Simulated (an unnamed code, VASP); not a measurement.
# One calculation of HfN, two programs

POSCAR

```
HfN
1.0
    0.0000000000      2.2626988803      2.2626988803
    2.2626988803      0.0000000000      2.2626988803
    2.2626988803      2.2626988803      0.0000000000
Hf N
1 1
Direct
    0.0000000000      0.0000000000     -0.1562529569
    0.5000000000      0.5000000000      0.5000000000
```

File INCAR.step1:

```
  PREC = Accurate
  ENCUT = 520
  ISMEAR = 0
  SIGMA = 0.15
  LREAL = F
  LASPH = T
  NELM = 80
  NBANDS = 14
  GGA = PE
  ALGO = Normal
  EDIFF = 1E-4
  LWAVE = T
  LCHARG = F
```

The input INCAR.step2:

```
  PREC = Accurate
  ENCUT = 520
  EDIFF = 1E-6
  ISMEAR = 0
  SIGMA = 0.15
  LREAL = F
  LASPH = T
  NELM = 80
  ALGO = Normal
  ISIF = 2
  LWAVE = F
  LCHARG = F
  METAGGA = R2SCAN
  LMIXTAU = T
  NBANDS = 14
  ISTART = 1
```

KPOINTS

```
regular mesh
0
Gamma
  22 22 22
```

Input for the unnamed code:

```yaml
crystal:
  lattice:
    - [0.0, 2.2626988803, 2.2626988803]
    - [2.2626988803, 0.0, 2.2626988803]
    - [2.2626988803, 2.2626988803, 0.0]
  atoms:
    - { symbol: Hf, position: [0.0, 0.0, -0.1562529569] }
    - { symbol: "N", position: [0.5, 0.5, 0.5] }
basis:
  ecutwfc: 500
kpoints:
  mp_grid: { grid: [22, 22, 22] }
hamiltonian:
  xc: r2scan
scf:
  occupations: { method: gaussian, width: 0.15 }
output:
  forces: true
  stress: true
  eigenvalues: true
```

Change from the starting cell: all Hf atoms moved -0.500 Å, as atom 1 along Cartesian [1 1 0].

Alike in both runs: task single point; functional r2SCAN; k mesh 22 × 22 × 22; occupations gaussian, width 0.15 eV; no spin polarisation.

```csv
,VASP,unnamed code
version,VASP 6.6.1,unnamed code
potentials or method,"VASP PAW PBE potentials, release 64 (Hf_pv, N)","scalar-relativistic, plane waves, PAW"
plane-wave cutoff (eV),520,500
valence electrons in the cell,15,31
```

```csv
,VASP,unnamed code,unnamed code less VASP
gap on the k mesh at the Fermi level (eV),none,none,-
rms of the force components (eV/Å),3.133,3.086,-0.0468
```

VASP's potentials were made for PBE, not for r2SCAN. Atom by atom the forces differ by 0.047 eV/Å (rms over components). A gap of «none» marks a metal or a gap that the smearing closes. VASP's potentials hold 15 valence electrons a cell and the unnamed code's 31, so a difference there can come from the potentials and not from the codes.

Spin-orbit coupling is off throughout.

Time and hardware:

|  | unnamed code | VASP |
| --- | --- | --- |
| wall time | 134 s | not given |
| run on | 1 thread | 1 core |
| processor | Arm Neoverse V1 | AMD EPYC 7R13 (Zen 3) |
| launch command | `dft run input.yaml --threads 1 --pin off --max-ram 2560MiB --backend cpu --events-out ev --progress --plain --runs-dir out` | `mpirun -np 1 vasp_std > vasp.out` |

Each time is that of a single run on a host shared with other jobs, which can slow it. A run may also have computed things that aren't shown. The unnamed code was a development build.
